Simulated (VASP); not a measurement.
# Fe: electric field gradients with PBE

The system is Fe.

```
Fe
1.0
     2.41782    0.00000    0.00000
    -1.20891    2.09389    0.00000
     0.00000    0.00000    3.81615
Fe
2
Direct
  0.33333 0.66667 0.25000
  0.66667 0.33333 0.75000
```

This cell differs from its parent crystal: volume scaled by 0.98.

* Program: VASP 6.6.1
* Task: electric field gradients
* Functional: PBE
* Potentials or basis: VASP PAW PBE potentials, release 64 (Fe)
* Cutoff: 520 eV
* k mesh: 17 × 17 × 10
* Occupations: fermi-dirac, width 0.08 eV
* Spin: no spin polarisation
* Dipole correction: no
* Further INCAR settings: ALGO = Normal; EDIFF = 1e-08; NBANDS = 15

* Pressure: 17.2 GPa
* Band gap on the k mesh: zero (band 8 reaches 8.43 eV, above the bottom of band 9 at 6.47 eV)

Stress tensor (GPa, compression positive):
```
16.70  0.00  0.00
 0.00 16.70  0.00
 0.00  0.00 18.15
```

Levels at points of the mesh, in eV from the Fermi level:
| k point | band 4 | band 5 | band 6 | band 7 | band 8 | band 9 | band 10 | band 11 | band 12 | band 13 |
| --- | --- | --- | --- | --- | --- | --- | --- | --- | --- | --- |
| (0.00, 0.00, 0.00) | -1.79 | -1.64 | -1.28 | -1.28 | -0.92 | -0.92 | 0.58 | 0.76 | 0.76 | 9.35 |
| (0.00, 0.00, 0.50) | -2.22 | -1.92 | -1.92 | -1.92 | -1.92 | 0.35 | 0.35 | 0.35 | 0.35 | 17.85 |

Electric field gradients, principal values (V/Å²):
| atom | least | middle | greatest (by size) |
| --- | --- | --- | --- |
| 1 Fe | 4.060 | 4.062 | -8.122 |
| 2 Fe | 4.060 | 4.062 | -8.122 |

Wall time 32 s on 1 thread of Intel(R) Xeon(R) Platinum 8488C (Sapphire Rapids) (shared host), peak memory 0.16 GiB.

Caveat: without QUAD_EFG the Cq values of the log hold for a quadrupole moment of 1 mb, not for the nuclei; the run has no spin polarisation. Spin polarisation is off, so any magnetic state and its effect on volume and gap are missing.
